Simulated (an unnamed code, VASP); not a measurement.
**Re in VASP and in the unnamed code**

The input INCAR:

```
PREC     = Accurate       # precision mode
ENCUT    = 600            # plane-wave cutoff, eV
EDIFF    = 1E-6           # SCF threshold, eV
ISMEAR   = -1             # smearing method
SIGMA    = 0.1            # smearing width, eV
LREAL    = F              # projectors in reciprocal space
LASPH    = T              # aspherical terms in the spheres
NELM     = 120            # most SCF steps
ALGO     = Normal         # electronic algorithm
ISIF     = 2              # what is computed and relaxed
LWAVE    = F              # write WAVECAR
LCHARG   = F              # write CHGCAR
NBANDS   = 14             # bands
GGA_COMPAT= F
```

File KPOINTS:

```
Automatic mesh
0
Gamma
  5 5 3
```

The input POSCAR:

```
Re
1.0
    2.7391880258      0.0000000000      0.0000000000
   -1.3695940129      2.3722064161      0.0000000000
    0.0000000000      0.0000000000      4.4118668232
Re
2
Direct
    0.3333333333      0.6666666667      0.2500000000
    0.6666666667      0.3333333333      0.7500000000
```

Input for the unnamed code:

```yaml
crystal:
  lattice:
    - [2.7391880258, 0.0, 0.0]
    - [-1.3695940129, 2.3722064161, 0.0]
    - [0.0, 0.0, 4.4118668232]
  atoms:
    - { symbol: Re, position: [0.3333333333, 0.6666666667, 0.25] }
    - { symbol: Re, position: [0.6666666667, 0.3333333333, 0.75] }
hamiltonian:
  xc: lda
  pseudopotentials:
    kind: paw
    paw:
      Re: "pseudopotentials/Re.paw"
basis:
  ecutwfc: 420
  fft_grid_basis: typed
kpoints:
  mp_grid: { grid: [5, 5, 3], shift: [0, 0, 0] }
magnetization:
  spin_polarized: false
scf:
  occupations: { method: fermi_dirac, width: 0.1 }
  lower_state_search: "off"
output:
  stress: true
```

Alike in both runs: task single point; functional LDA; k mesh 5 × 5 × 3; occupations fermi-dirac, width 0.1 eV; no spin polarisation.

```csv
,VASP,unnamed code
version,VASP 6.6.1,unnamed code
potentials or method,"VASP PAW LDA potentials, release 64 (Re), cutoff 600 eV","plane waves (420 eV) with PAW, scalar-relativistic"
valence electrons in the cell,14,30
```

VASP gave:

```
pressure (GPa)                                                : -0.3
traceless stress, the component that is largest in VASP (GPa) : -4.85
```

Q: Which values does the unnamed code return?

A: Pressure (GPa): -2.1; traceless stress, the component that is largest in VASP (GPa): -4.77.

LDA's correlation is that of Perdew and Zunger in VASP and of Perdew and Wang (1992) in the unnamed code. VASP's potentials hold 14 valence electrons a cell and the unnamed code's 30, so a difference there can come from the potentials and not from the codes.

The k mesh is coarse, so the values compare programs but aren't converged. Spin-orbit coupling is off throughout.

How long it took:

|  | VASP | unnamed code |
| --- | --- | --- |
| wall time | not given | 0.3 s |
| run on | 1 core | 2 threads |
| processor | Intel Xeon 6975P-C | Intel Xeon 6975P-C (Granite Rapids) |
| launch command | `mpirun -np 1 vasp_std > vasp.out` | `dft run input.yaml --threads 2 --pin off --max-ram 5120MiB --backend cpu --events-out ev --progress --plain --runs-dir out` |

Each run was timed once on a shared host, so it is rough. A time includes anything else that the run computed. The unnamed code was a development build.
